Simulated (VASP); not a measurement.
Write the native input for VASP 6.6.1 that does the following.

```
Task                               : single point
Functional                         : PBE0
Potentials or basis                : VASP PAW PBE potentials, release 64 (Ni)
Cutoff                             : 450 eV
k mesh                             : 1 × 1 × 1
Occupations                        : fermi-dirac, width 0.01 eV
Spin                               : collinear spin, ferromagnetic start
Starting moments                   : [2.0] μB
Dipole correction                  : no
Grid for exact exchange (PRECFOCK) : Normal
Second try                         : not_converged
Further INCAR settings             : ALGO = All; EDIFF = 1e-06; NBANDS = 15; ISYM = 0
Share of exact exchange            : 0.25
```

System: Ni.

```xyz
1
Lattice="14.0000 0.0000 0.0000 0.0000 14.4000 0.0000 0.0000 0.0000 14.8000" Properties=species:S:1:pos:R:3 pbc="T T T"
Ni    7.0000    7.2000    7.4000
```

These files were run (other wordings do the same):

POSCAR

```
Ni
1.0
   14.0000000000      0.0000000000      0.0000000000
    0.0000000000     14.4000000000      0.0000000000
    0.0000000000      0.0000000000     14.8000000000
Ni
1
Direct
    0.5000000000      0.5000000000      0.5000000000
```

INCAR.step1

```
SYSTEM = Ni
PREC     = Accurate       ! precision mode
ENCUT    = 450            ! plane-wave cutoff, eV
EDIFF    = 1E-5           ! SCF threshold, eV
ISMEAR   = -1             ! smearing method
SIGMA    = 0.01           ! smearing width, eV
LREAL    = .FALSE.        ! projectors in reciprocal space
LASPH    = .TRUE.         ! aspherical terms in the spheres
NELM     = 300            ! most SCF steps
ALGO     = All            ! electronic algorithm
ISIF     = 2              ! what is computed and relaxed
LWAVE    = .TRUE.         ! write WAVECAR
ISPIN    = 2              ! spin polarisation
MAGMOM   = 2              ! initial moments
LORBIT   = 11             ! projections on sites
LMAXMIX  = 4              ! l up to which the mixer works
NBANDS   = 15             ! bands
GGA      = PE             ! functional
ISYM     = 0            
GGA_COMPAT= .FALSE.      
ISEARCH  = 1
```

INCAR.step2

```
SYSTEM = Ni
PREC     = Accurate       ! precision mode
ENCUT    = 450            ! plane-wave cutoff, eV
EDIFF    = 1E-6           ! SCF threshold, eV
ISMEAR   = -1             ! smearing method
SIGMA    = 0.01           ! smearing width, eV
LREAL    = .FALSE.        ! projectors in reciprocal space
LASPH    = .TRUE.         ! aspherical terms in the spheres
NELM     = 300            ! most SCF steps
ALGO     = All            ! electronic algorithm
ISIF     = 2              ! what is computed and relaxed
LWAVE    = .FALSE.        ! write WAVECAR
LCHARG   = .TRUE.         ! write CHGCAR
ISPIN    = 2              ! spin polarisation
MAGMOM   = 2              ! initial moments
LORBIT   = 11             ! projections on sites
LMAXMIX  = 4              ! l up to which the mixer works
GGA      = PE             ! functional
LHFCALC  = .TRUE.         ! exact exchange
AEXX     = 0.25           ! exact-exchange fraction
PRECFOCK = Normal       
LELF     = .TRUE.         ! ELF
LVHAR    = .TRUE.       
NBANDS   = 15             ! bands
ISTART   = 1            
ISYM     = 0            
GGA_COMPAT= .FALSE.      
ISEARCH  = 1
```

KPOINTS

```
Automatic mesh
0
G
  1 1 1
  0 0 0
```

Potentials or basis: VASP PAW PBE potentials, release 64 (Ni).

Launch:

```bash
$ cat potpaw_PBE.64/Ni/POTCAR > POTCAR
$ cp INCAR.step1 INCAR
$ mpirun -np 4 vasp_gam > vasp.out
$ cp INCAR.step2 INCAR
$ mpirun -np 4 vasp_gam > vasp.out
```

Results of the run:

```yaml
Pressure: 0.0 GPa
Band_gap_on_the_k_mesh: 2.71 eV
Net_moment: 2.00 μB per cell
Site_moments: Ni +1.41 μB
Valence_electrons_inside_the_program's_atomic_spheres: Ni 8.80
```

Caveat: the PAW data sets were made with another functional, which shifts forces and pressure a little.

Run time: 26 min on 4 MPI ranks on Intel(R) Xeon(R) 6975P-C (Granite Rapids) (shared host), peak memory 0.83 GiB a rank.
